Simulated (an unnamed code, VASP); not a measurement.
**AsH3: VASP beside the unnamed code**

```
As H
1.0
    12.55720    0.00000    0.00000
     0.00000   13.05720    0.00000
     0.00000    0.00000   13.55720
As H
1 3
Direct
  0.52626 0.50960 0.45784
  0.52906 0.41284 0.52176
  0.55112 0.57664 0.54772
  0.40638 0.52143 0.47567
```

Alike in both runs: task single point; functional revPBE; dispersion D3(BJ); k mesh 1 × 1 × 1; occupations gaussian, width 0.005 eV; no spin polarisation.

```csv
,VASP,unnamed code
version,VASP 6.6.1,unnamed code
potentials or method,"VASP PAW PBE potentials, release 64 (As_d, H)","scalar-relativistic, plane waves, PAW"
plane-wave cutoff (eV),400,420
valence electrons in the cell,18,18
```

The unnamed code gave:

* rms of the force components (eV/Å): 0.029

Q: What did VASP give for the same quantities?

A: rms of the force components (eV/Å): 0.011.

VASP's potentials were made for PBE, not for revPBE. Atom by atom the forces differ by 0.022 eV/Å (rms over components).

Time and hardware:

- unnamed code: 19 s of wall time on 1 NVIDIA H100 GPU, with 2 threads of an AMD EPYC 7R13 (Zen 3).

Each time is that of a single run on a shared host, so it is rough. A time includes anything else that the run computed. The unnamed code was a development build. These times show the scale of the cost.
